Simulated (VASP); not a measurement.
Wanted: the native input for a VASP 6.6.1 run.

```
Task                   : relaxation of cell and atoms
Functional             : PBE
Potentials or basis    : VASP PAW PBE potentials, release 64 (Ca_sv, B)
Cutoff                 : 500 eV
k mesh                 : 4 × 4 × 4
Occupations            : gaussian, width 0.2 eV
Spin                   : no spin polarisation
Dipole correction      : no
Further INCAR settings : ALGO = Normal; EDIFF = 1e-07; IBRION = 2; EDIFFG = -0.08; NSW = 36; ISIF = 3
```

The structure of CaB6 lies in POSCAR:

```
CaB6
1.0
    4.1915402000      0.0000000000      0.0000000000
    0.0000000000      4.1915402000      0.0000000000
    0.0000000000      0.0000000000      4.1915402000
Ca B
1 6
Direct
    0.0000000000      0.0000000000      0.0000000000
    0.8143887100      0.5000000000      0.0000000000
    0.1856112900      0.5000000000      0.0000000000
    0.0000000000      0.8143887100      0.5000000000
    0.0000000000      0.1856112900      0.5000000000
    0.5000000000      0.0000000000      0.8143887100
    0.5000000000      0.0000000000      0.1856112900
```

The cell was generated, and may not be a known phase.

These files were run (other wordings do the same):

INCAR

```
ALGO     = Normal         # electronic algorithm
EDIFF    = 1E-7           # SCF threshold, eV
EDIFFG   = -0.08          # ionic threshold
ENCUT    = 500            # plane-wave cutoff, eV
GGA      = PE             # functional
GGA_COMPAT= F            
IBRION   = 2              # ionic algorithm
ISIF     = 3              # what is computed and relaxed
ISMEAR   = 0              # smearing method
LASPH    = T              # aspherical terms in the spheres
LCHARG   = F              # write CHGCAR
LREAL    = F              # projectors in reciprocal space
LWAVE    = F              # write WAVECAR
NELM     = 120            # most SCF steps
NELMIN   = 4            
NSW      = 36             # ionic steps
PREC     = Accurate       # precision mode
SIGMA    = 0.2            # smearing width, eV
```

KPOINTS

```
k-points
0
Gamma
  4 4 4
```

Potentials or basis: VASP PAW PBE potentials, release 64 (Ca_sv, B).

Command:

```sh
$ cat potpaw_PBE.64/Ca_sv/POTCAR potpaw_PBE.64/B/POTCAR > POTCAR
$ mpirun -np 1 vasp_std > vasp.out
```

Results of the run:

* Relaxed volume: 14.37 Å³/atom
* Relaxed cell: a = 4.651 Å, b = 4.651 Å, c = 4.651 Å, α = 90.00°, β = 90.00°, γ = 90.00°
* Space group after relaxing (to 0.1 Å): Pm-3 (No. 200)
* Energy gained by relaxing: 239.3 meV/atom
* Ionic steps: 9
* Pressure after relaxing: -0.3 GPa
* Largest force after relaxing: 0.027 eV/Å
* Band gap on the k mesh: zero (bands 14 and 15 overlap by 1.05 eV)

Caveat: the k points lie up to 0.34 Å⁻¹ apart in the final cell, too coarse for converged energies and pressures of a metal; the volume moved by over 15 % at a fixed basis, so the end points are rough.

Run time: 2.4 min on 1 thread of Intel(R) Xeon(R) Processor (Emerald Rapids) (shared host), peak memory 0.18 GiB.
